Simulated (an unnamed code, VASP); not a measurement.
## Ag: VASP beside the unnamed code

The input INCAR:

```
SYSTEM = Ag
ALGO = Normal
EDIFF = 1E-7
EDIFFG = -0.01
ENCUT = 600
GGA = VW
GGA_COMPAT = .False.
IBRION = 2
ISIF = 3
ISMEAR = -1
LASPH = .True.
LCHARG = .False.
LMAXMIX = 4
LORBIT = 11
LORBMOM = .True.
LREAL = .False.
LSORBIT = .True.
LWAVE = .False.
MAGMOM = 0.289 0.289 0.289
NELM = 150
NSW = 60
PREC = Accurate
SIGMA = 0.01
```

The input KPOINTS:

```
k-points
0
Gamma
  11 11 11
  0 0 0
```

Contents of POSCAR:

```
Ag
1.0
    0.0000000000      2.1401678347      2.1401678347
    2.1401678347      0.0000000000      2.1401678347
    2.1401678347      2.1401678347      0.0000000000
Ag
1
Direct
    0.0000000000      0.0000000000      0.0000000000
```

input.yaml

```yaml
crystal:
  lattice:
    - [0.0, 2.1401678347, 2.1401678347]
    - [2.1401678347, 0.0, 2.1401678347]
    - [2.1401678347, 2.1401678347, 0.0]
  atoms:
    - { symbol: Ag, position: [0.0, 0.0, 0.0], spin: 0.501, spin_axis: [0.289, 0.289, 0.289] }
hamiltonian:
  xc: { exchange: slater, correlation: vwn5 }
  pseudopotentials: { kind: paw_fr }
magnetization:
  noncollinear: true
  spin_orbit: true
kpoints:
  mp_grid: { grid: [11, 11, 11] }
scf:
  occupations: { method: fermi_dirac, width: 0.01 }
output:
  forces: true
  stress: true
relax:
  f_tol: 0.01
  max_steps: 40
  cell: { stress_tol: 0.05 }
```

Change from the starting cell: volume scaled by 1.15.

Alike in both runs: task relaxation of cell and atoms; functional SVWN5; k mesh 11 × 11 × 11; occupations fermi-dirac, width 0.01 eV; non-collinear spin, spin-orbit coupling.

|  | VASP | unnamed code |
| --- | --- | --- |
| version | VASP 6.6.1 | unnamed code |
| potentials or method | VASP PAW PBE potentials, release 64 (Ag) | unnamed-code PAW |
| plane-wave cutoff (eV) | 600 | 420 |
| valence electrons in the cell | 11 | 19 |

VASP gave:

```
net moment per atom (μB)                                        : 0.00
relaxed volume (Å³/atom)                                        : 15.92
relaxed length of the cell vector where the two differ most in proportion (Å) : 2.824
```

Task: Which values does the unnamed code return?

Result: net moment per atom (μB): 0.00; relaxed volume (Å³/atom): 15.94; relaxed length of the cell vector where the two differ most in proportion (Å): 2.825.

VASP's potentials were made for PBE, not for SVWN5. VASP's potentials hold 11 valence electrons a cell and the unnamed code's 19, so a difference there can come from the potentials and not from the codes.

Noted on VASP's run: the volume moved by over 15 %. Noted on the unnamed code's run: the plane-wave basis is chosen anew once the cell has moved, so the energies of steps on either side of that aren't comparable.

Cost of the runs:

- unnamed code: 101 s of wall time on 1 thread of an Arm Neoverse V1, started by `dft run input.yaml --threads 1 --pin off --max-ram 2560MiB --backend cpu --events-out ev --progress --plain --runs-dir out`.

Each time is that of a single run on a host shared with other jobs, which can slow it. The unnamed code's time covers its whole relaxation, of 6 steps. The unnamed code was a development build. These times show the scale of the cost.
